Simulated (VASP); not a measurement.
OsI:

```
Os I
1.0
     1.95292   -2.79124    0.00000
     1.95292    2.79124    0.00000
     0.00000    0.00000    5.47039
Os I
1 1
Direct
  0.48229 0.48443 0.49471
  0.98995 0.97784 0.00658
```

Base run:

```yaml
Program: VASP 6.6.1
Functional: PBE
Potentials_or_basis: VASP PAW PBE potentials, release 64 (Os, I)
Cutoff: 600 eV
k_mesh: 6 × 6 × 4
Occupations: fermi-dirac, width 0.05 eV
Spin: no spin polarisation
```

Its results: band gap on the k mesh zero (an odd number of electrons rules out a gap without spin polarisation); pressure -16.2 GPa; largest force 0.205 eV/Å.

Task: The run is repeated on the same cell with these changes: functional from PBE to PBEsol; occupations from fermi-dirac, width 0.05 eV to methfessel-paxton, width 0.1 eV. What comes out?

Result: Band gap on the k mesh zero (an odd number of electrons rules out a gap without spin polarisation); pressure -19.5 GPa; largest force 0.219 eV/Å.

Caveats: spin-orbit coupling is left out, which moves the levels of the heavy elements; an odd number of electrons without spin polarisation forces a metal; a magnetic or distorted state may lie lower; the stress differs along the axes, from -20 to -10 GPa (at least some runs); the stress differs along the axes, from -24 to -14 GPa (at least some runs); the PAW data sets were made with another functional, which shifts forces and pressure a little (at least some runs).

Wall-clock times with 2 atoms in the input: PBE single point, 44 s on one MPI rank of Intel Xeon 8481C; PBEsol single point, 79 s on one MPI rank of Intel Xeon (Emerald Rapids). Launch command: `mpirun -np 1 vasp_std > vasp.out`. This isn't a like-for-like benchmark. The hosts were shared with other jobs, which can slow a run.
